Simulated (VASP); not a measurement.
# Cr in VASP: a series of runs

Cr is run at these levels: PBEsol; tasks: single point.

Program: VASP 6.6.1. These are calculated values, not measurements. Logs are shortened: lines on timing, memory, paths and dates and some standing lists are left out, and cuts for length are marked.

**1. The cell of the first run**

The cell holds a single atom in a box, 1 atom: a = 14.000 Å, b = 14.400 Å, c = 14.800 Å, α = 90.00°, β = 90.00°, γ = 90.00°.

**2. Single point, PBEsol, collinear spin, ferromagnetic start**

INCAR reads:

```
ALGO = Normal ; EDIFF = 1E-6
ENCUT = 400 ; GGA = PS
GGA_COMPAT = F ; ISIF = 2
ISMEAR = -1 ; ISPIN = 2
ISYM = 0 ; LASPH = T
LCHARG = F ; LMAXMIX = 4
LORBIT = 11 ; LREAL = F
LWAVE = F ; MAGMOM = 6
NBANDS = 16 ; NELM = 200
PREC = Accurate ; SIGMA = 0.01
```

KPOINTS reads:

```
k-points
0
Gamma
  1 1 1
```

POSCAR reads:

```
Cr
1.0
   14.0000000000      0.0000000000      0.0000000000
    0.0000000000     14.4000000000      0.0000000000
    0.0000000000      0.0000000000     14.8000000000
Cr
1
Direct
    0.5000000000      0.5000000000      0.5000000000
```

Potentials or basis: VASP PAW PBE potentials, release 64 (Cr_pv).

Launch:

```bash
> cat potpaw_PBE.64/Cr_pv/POTCAR > POTCAR
> mpirun -np 1 vasp_gam > vasp.out
```

OUTCAR:

```text
EDIFF = 1E-6
   ENCUT = 400
   GGA = PS
   ISIF = 2
   ISMEAR = -1
   ISPIN = 2
   ISYM = 0
   LASPH = T
   LORBIT = 11
   LREAL = F
   NELM = 200
   PREC = Accurate

 ion  position               nearest neighbor table
   1  0.500  0.500  0.500-

IMPORTANT INFORMATION: All symmetrisations will be switched off!
NOSYMM: (Re-)initialisation of all symmetry stuff for point group C_1.

----------------------------------------------------------------------------------------

                                     Primitive cell

  volume of cell :    2983.6800

  direct lattice vectors                    reciprocal lattice vectors
    14.000000000  0.000000000  0.000000000     0.071428571  0.000000000  0.000000000
     0.000000000 14.400000000  0.000000000     0.000000000  0.069444444  0.000000000
     0.000000000  0.000000000 14.800000000     0.000000000  0.000000000  0.067567568

  length of vectors
    14.000000000 14.400000000 14.800000000     0.071428571  0.069444444  0.067567568

  position of ions in fractional coordinates (direct lattice)
     0.500000000  0.500000000  0.500000000

  ion indices of the primitive-cell ions
   primitive index   ion index
                 1           1

----------------------------------------------------------------------------------------

 KPOINTS: k-points

Automatic generation of k-mesh.
 Grid dimensions read from file:
 generate k-points for:    1    1    1

 Generating k-lattice:

  Cartesian coordinates                     Fractional coordinates (reciprocal lattice)
     0.071428571  0.000000000  0.000000000     1.000000000  0.000000000  0.000000000
     0.000000000  0.069444444  0.000000000     0.000000000  1.000000000  0.000000000
     0.000000000  0.000000000  0.067567568     0.000000000  0.000000000  1.000000000

  Length of vectors
     0.071428571  0.069444444  0.067567568

  Shift w.r.t. Gamma in fractional coordinates (k-lattice)
     0.000000000  0.000000000  0.000000000

 Subroutine IBZKPT returns following result:
 ===========================================

 Found      1 irreducible k-points:

 Following reciprocal coordinates:
            Coordinates               Weight
  0.000000  0.000000  0.000000      1.000000
   k-points           NKPTS =      1   k-points in BZ     NKDIM =      1   number of bands    NBANDS=     16
   number of dos      NEDOS =    301   number of ions     NIONS =      1
   total plane-waves  NPLWV = 903168
   dimension x,y,z NGX =    96 NGY =   96 NGZ =   98
   dimension x,y,z NGXF=   192 NGYF=  192 NGZF=  196
   ions per type =               1
   NGX,Y,Z   is equivalent  to a cutoff of  11.40, 11.08, 11.01 a.u.
   NGXF,Y,Z  is equivalent  to a cutoff of  22.80, 22.17, 22.02 a.u.
 SYSTEM =  unknown system
   PREC   = accura    normal or accurate (medium, high low for compatibility)
   ISTART =      0    job   : 0-new  1-cont  2-samecut
   ICHARG =      2    charge: 1-file 2-atom 10-const
   ISPIN  =      2    spin polarized calculation?
   LNONCOLLINEAR =      F non collinear calculations
   LSORBIT =      F    spin-orbit coupling
   LASPH  =      T    aspherical Exc in radial PAW
   ENCUT  =  400.0 eV  29.40 Ry    5.42 a.u.  22.83 23.48 24.14*2*pi/ulx,y,z
   NELM   =    200;   NELMIN=  2; NELMDL= -5     # of ELM steps
   EDIFF  = 0.1E-05   stopping-criterion for ELM
   LREAL  =      F    real-space projection
   EDIFFG = 0.1E-04   stopping-criterion for IOM
   NSW    =      0    number of steps for IOM
   IBRION =     -1    ionic relax: 0-MD 1-quasi-New 2-CG
   NFREE  =      0    steps in history (QN), initial steepest desc. (CG)
   ISIF   =      2    stress and relaxation
   ISYM   =      0    0-nonsym 1-usesym 2-fastsym
   POTIM  = 0.5000    time-step for ionic-motion
   TEBEG  =    0.0;   TEEND  =   0.0 temperature during run
   PSTRESS=    0.0 pullay stress
   NELECT =      12.0000    total number of electrons
   NUPDOWN=      -1.0000    fix difference up-down
   EMIN   =  10.00;   EMAX   =-10.00  energy-range for DOS
   EFERMI =   0.00;   METHOD = LEGACY
   ISMEAR =    -1;   SIGMA  =   0.01  broadening in eV -4-tet -1-fermi 0-gaus
   EFERMI_NEDOS =   21; number of points for ismear=-14 and -15
   IALGO  =     38    algorithm
   IMIX   =      4    mixing-type and parameters
     AMIX     =   0.40;   BMIX     =  1.00
     AMIX_MAG =   1.60;   BMIX_MAG =  1.00
  volume/ion in A,a.u.               =    2983.68     20134.87
  Fermi-wavevector in a.u.,A,eV,Ry     =   0.260346  0.491983  0.922205  0.067780
  Thomas-Fermi vector in A             =   1.088001
   LORBIT       =     11    0 simple, 1 ext, 2 COOP (PROOUT), +10 PAW based schemes
   GGA     = PS    functional components
   LHFCALC =     F    Hartree Fock is set to
   AEXX    =    0.0000 exact exchange contribution
   IVDW    =     0    specifies the selected vdW correction
   LEPSILON=     F    determine dielectric tensor
   LRPA    =     F    only Hartree local field effects (RPA)
 spin polarized calculation
  energy-cutoff  :      400.00
  volume of cell :     2983.68
 maximum number of plane-waves:     27122
 NGX is ok and might be reduce to    90

 number of electron      12.0000014 magnetization       6.0000006

 Free energy of the ion-electron system (eV)
  ---------------------------------------------------
  ext. energy  EPLUGINS =         0.00000000
  ---------------------------------------------------
  free energy    TOTEN  =        -5.53392948 eV

  energy without entropy =       -5.53392948  energy(sigma->0) =       -5.53392948

 E-fermi :  -3.3137     XC(G=0):  -0.2547

 val. band max:       -3.6620386481   @ k =   0.0000   0.0000   0.0000
 cond. band min:      -1.2692939338   @ k =   0.0000   0.0000   0.0000
 fundamental gap:      2.3927447142
 Fermi energy:        -3.3137168448

 spin component 1

 k-point     1 :       0.0000    0.0000    0.0000
  band No.  band energies     occupation
      1     -46.0309      1.00000
      2     -46.0309      1.00000
      3     -46.0309      1.00000
      4      -4.4285      1.00000
      5      -3.6621      1.00000
      6      -3.6621      1.00000
[... 8 lines left out ...]
     15       0.5335      0.00000
     16       0.6770      0.00000
 Fermi energy:        -3.3137168448

 spin component 2

 k-point     1 :       0.0000    0.0000    0.0000
  band No.  band energies     occupation
      1     -41.7238      1.00000
      2     -41.7238      1.00000
      3     -41.7238      1.00000
      4      -1.2693      0.00000
      5       0.1408      0.00000
      6       0.4108      0.00000
[... 8 lines left out ...]
     15       0.8242      0.00000
     16       1.0425      0.00000

------------------------ aborting loop because EDIFF is reached ----------------------------------------

  FORCE on cell =-STRESS in cart. coord.  units (eV):
  Direction    XX          YY          ZZ          XY          YZ          ZX
  --------------------------------------------------------------------------------------
  -------------------------------------------------------------------------------------
  Total       -0.1231731     -0.1227279     -0.1236766      0.0000004      0.0000006      0.0000002
  in kB       -0.0661415     -0.0659025     -0.0664119      0.0000002      0.0000003      0.0000001
  external PRESSURE =      -0.0661519 kB  Pullay stress =       0.0000000 kB

 VOLUME and BASIS-vectors are now :
 -----------------------------------------------------------------------------
  energy-cutoff  :      400.00
  volume of cell :     2983.68
      direct lattice vectors                 reciprocal lattice vectors
    14.000000000  0.000000000  0.000000000     0.071428571  0.000000000  0.000000000
     0.000000000 14.400000000  0.000000000     0.000000000  0.069444444  0.000000000
     0.000000000  0.000000000 14.800000000     0.000000000  0.000000000  0.067567568

 POSITION                                       TOTAL-FORCE (eV/Angst)
 -----------------------------------------------------------------------------------
      7.00000      7.20000      7.40000        -0.000000      0.000002      0.000004
 -----------------------------------------------------------------------------------
    total drift:                               -0.000000      0.000002      0.000004

  FREE ENERGIE OF THE ION-ELECTRON SYSTEM (eV)
  ---------------------------------------------------
  free  energy   TOTEN  =        -5.5339294803 eV

  energy  without entropy=       -5.5339294803  energy(sigma->0) =       -5.53392948

 total charge

# of ion       s       p       d       tot
------------------------------------------
    1        0.247   5.977   4.342  10.565

 magnetization (x)

# of ion       s       p       d       tot
------------------------------------------
    1        0.247   0.001   4.342   4.589
```

Run time: 8.3 min. Hardware: 1 thread of Intel Xeon 8259CL, shared host; peak memory 2 GiB.

Results:

```yaml
Free_energy: -5.5339 eV
Pressure: 0.0 GPa
Band_gap_on_the_k_mesh: 2.39 eV
Net_moment: 6.00 μB per cell
Site_moments: Cr +4.59 μB
Valence_electrons_inside_the_program's_atomic_spheres: Cr 10.56
```

Caveat: the PAW data sets were made with another functional, which shifts forces and pressure a little.

**3. Single point, PBEsol, collinear spin, ferromagnetic start**

INCAR reads:

```
  PREC = Accurate
  ENCUT = 400
  EDIFF = 1E-6
  ISMEAR = -1
  SIGMA = 0.01
  LREAL = F
  LASPH = T
  NELM = 200
  ALGO = Normal
  ISIF = 2
  LWAVE = F
  LCHARG = F
  ISPIN = 2
  MAGMOM = 8
  LORBIT = 11
  LMAXMIX = 4
  GGA = PS
  NBANDS = 16
  ISYM = 0
  GGA_COMPAT = F
```

KPOINTS reads:

```
regular mesh
0
Gamma
  1 1 1
```

POSCAR is that of step 2.

Potentials or basis: VASP PAW PBE potentials, release 64 (Cr_pv).

Launch:

```bash
> cat potpaw_PBE.64/Cr_pv/POTCAR > POTCAR
> mpirun -np 1 vasp_gam > vasp.out
```

Run time: 6.5 min. Hardware: 1 thread of Intel Xeon 8481C, shared host; peak memory 2 GiB.

It converged, with:

- Free energy: -5.5339 eV
- Pressure: 0.0 GPa
- Band gap on the k mesh: 2.38 eV
- Net moment: 6.00 μB per cell
- Site moments: Cr +4.59 μB
- Valence electrons inside the program's atomic spheres: Cr 10.56

Levels at points of the mesh, in eV from the valence-band top:
Spin up:
```
           k point  band 7  band 8  band 9  band 10  band 11  band 12
(0.00, 0.00, 0.00)    0.00    0.00    0.00     2.56     2.56     2.56
```
Spin down:
| k point | band 1 | band 2 | band 3 | band 4 | band 5 | band 6 | band 7 |
| --- | --- | --- | --- | --- | --- | --- | --- |
| (0.00, 0.00, 0.00) | -38.06 | -38.06 | -38.06 | 2.38 | 3.80 | 4.07 | 4.07 |

Caveat: the PAW data sets were made with another functional, which shifts forces and pressure a little.
